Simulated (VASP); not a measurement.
A run of VASP 6.6.1:

File INCAR:

```
SYSTEM = ZnInGaO4
  PREC = Accurate
  ENCUT = 520
  EDIFF = 1E-7
  ISMEAR = 0
  SIGMA = 0.02
  LREAL = .FALSE.
  LASPH = .TRUE.
  NELM = 80
  ALGO = Normal
  ISIF = 2
  LWAVE = .FALSE.
  LCHARG = .FALSE.
  GGA = PS
  NBANDS = 40
```

The input KPOINTS:

```
Automatic mesh
0
G
  12 12 12
  0 0 0
```

File POSCAR:

```
ZnInGaO4
1.0
    1.6735440051      0.9662210818      8.6712871417
   -1.6735440051      0.9662210818      8.6712871417
    0.0000000000     -1.9324421637      8.6712871417
Zn In Ga O
1 1 1 4
Direct
    0.2186921295      0.2186921295      0.2186921295
    0.0030612629      0.0030612629      0.0030612629
    0.7870542568      0.7870542568      0.7870542568
    0.2952807648      0.2952807648      0.2952807648
    0.7112048740      0.7112048740      0.7112048740
    0.1211983003      0.1211983003      0.1211983003
    0.8635094117      0.8635094117      0.8635094117
```

Potentials or basis: VASP PAW PBE potentials, release 64 (Zn, In_d, Ga_d, O).

Run with:

```bash
$ cat potpaw_PBE.64/Zn/POTCAR potpaw_PBE.64/In_d/POTCAR potpaw_PBE.64/Ga_d/POTCAR potpaw_PBE.64/O/POTCAR > POTCAR
$ mpirun -np 1 vasp_std > vasp.out
```

Hardware: 1 thread of Intel(R) Xeon(R) 6975P-C (Granite Rapids) (shared host).

**Question.** Estimate the wall time of this run.

**Answer.** Wall time 55 min on 1 thread of Intel(R) Xeon(R) 6975P-C (Granite Rapids) (shared host), peak memory 1.1 GiB. Counts: scf iterations 17, k points 189.
